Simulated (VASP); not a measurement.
The system is TiN.

```
Ti N
1.0
     0.00000    2.12200    2.12200
     2.12200    0.00000    2.12200
     2.12200    2.12200    0.00000
Ti N
1 1
Cartesian
  0.0000 0.0000 0.0000
  2.1220 2.1220 2.1220
```

Base run:

- Program: VASP 6.6.1
- Functional: PBE
- Potentials or basis: VASP PAW PBE potentials, release 64 (Ti_sv, N)
- Cutoff: 600 eV
- k mesh: 18 × 18 × 18
- Occupations: fermi-dirac, width 0.05 eV
- Spin: no spin polarisation

Its results: band gap on the k mesh zero (an odd number of electrons rules out a gap without spin polarisation); pressure 0.9 GPa.

The run is repeated on the same cell with these changes: k mesh from 18 × 18 × 18 to 4 × 4 × 4. What comes out?

Band gap on the k mesh zero (an odd number of electrons rules out a gap without spin polarisation); pressure 1.5 GPa.

Caveats: some runs use coarse meshes; an odd number of electrons without spin polarisation forces a metal; a magnetic or distorted state may lie lower.

Of two timed runs behind this (PBE single point; inputs of 2 atoms), the shorter took 3.4 s of wall time and the longer 32 s, on one MPI rank of Intel Xeon 8259CL. Launch command: `mpirun -np 1 vasp_std > vasp.out`. The hosts were shared with other jobs.
